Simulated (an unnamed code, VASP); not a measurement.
**Sc in VASP and in the unnamed code**

```
Sc
1.0
     3.24674    0.00000    0.00000
    -1.62337    2.81176    0.00000
     0.00000    0.00000    5.26050
Sc
2
Direct
  0.33333 0.66667 0.25000
  0.66667 0.33333 0.75000
```

Change from the starting cell: volume scaled by 0.96, PAW files.

Alike in both runs: task electric field gradients; functional PBEsol; k mesh 14 × 14 × 8; occupations fermi-dirac, width 0.08 eV; collinear spin.

|  | VASP | unnamed code |
| --- | --- | --- |
| version | VASP 6.6.1 | unnamed code |
| potentials or method | VASP PAW PBE potentials, release 64 (Sc_sv) | PAW with the unnamed code's default frozen-core files, scalar-relativistic |
| plane-wave cutoff (eV) | 400 | 420 |
| valence electrons in the cell | 22 | 22 |

```tsv
	VASP	unnamed code	unnamed code less VASP
pressure (GPa)	-0.7	-0.6	+0.04
traceless stress, the component that is largest in VASP (GPa)	-1.97	-1.97	+0.001
net moment per atom (μB)	0.00	0.00	0.000
size of Vzz on the site where it differs most (V/Å²)	7.0	6.6	-0.45
```

VASP's potentials were made for PBE, not for PBEsol. The functional is the same, so the differences come from potentials, cutoffs and numerics. The unnamed code's warnings: seeded moment not kept.
